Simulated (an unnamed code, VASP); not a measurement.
# YW3: VASP beside the unnamed code

```xyz
4
Lattice="4.1805 0.0000 0.0000 0.0000 4.1805 0.0000 0.0000 0.0000 4.1805" Properties=species:S:1:pos:R:3 pbc="T T T"
Y     0.0000    0.0000    0.0000
W     0.0000    2.0903    2.0903
W     2.0903    0.0000    2.0903
W     2.0903    2.0903    0.0000
```

Alike in both runs: task relaxation of cell and atoms; functional PBE; k mesh 4 × 4 × 4; occupations gaussian, width 0.1 eV; no spin polarisation.

|  | VASP | unnamed code |
| --- | --- | --- |
| version | VASP 6.6.1 | unnamed code |
| potentials or method | VASP PAW PBE potentials, release 64 (Y_sv, W_sv) | scalar-relativistic, plane waves, PAW |
| plane-wave cutoff (eV) | 600 | 420 |
| valence electrons in the cell | 53 | 53 |

VASP gave:

```
gap on the k mesh at the Fermi level, each at its own relaxed structure (eV)  : none
relaxed volume (Å³/atom)                                                      : 18.71
relaxed length of the cell vector where the two differ most in proportion (Å) : 4.214
```

Problem. What did the unnamed code give for the same quantities?

Solution. gap on the k mesh at the Fermi level, each at its own relaxed structure (eV): none; relaxed volume (Å³/atom): 18.70; relaxed length of the cell vector where the two differ most in proportion (Å): 4.214.

A gap of «none» marks a metal or a gap that the smearing closes.

The k mesh is coarse, so the values compare programs but aren't converged. Spin-orbit coupling is off throughout.

Cost of the runs:

- unnamed code: 6.4 s of wall time on 1 thread of an Arm Neoverse V2, started by `dft run input.yaml --threads 1 --pin off --max-ram 2560MiB --backend cpu --events-out ev --progress --plain --runs-dir out`.

Each run was timed once on a host shared with other jobs, which can slow it. The unnamed code's time covers its whole relaxation, of 5 steps. The unnamed code was a development build.
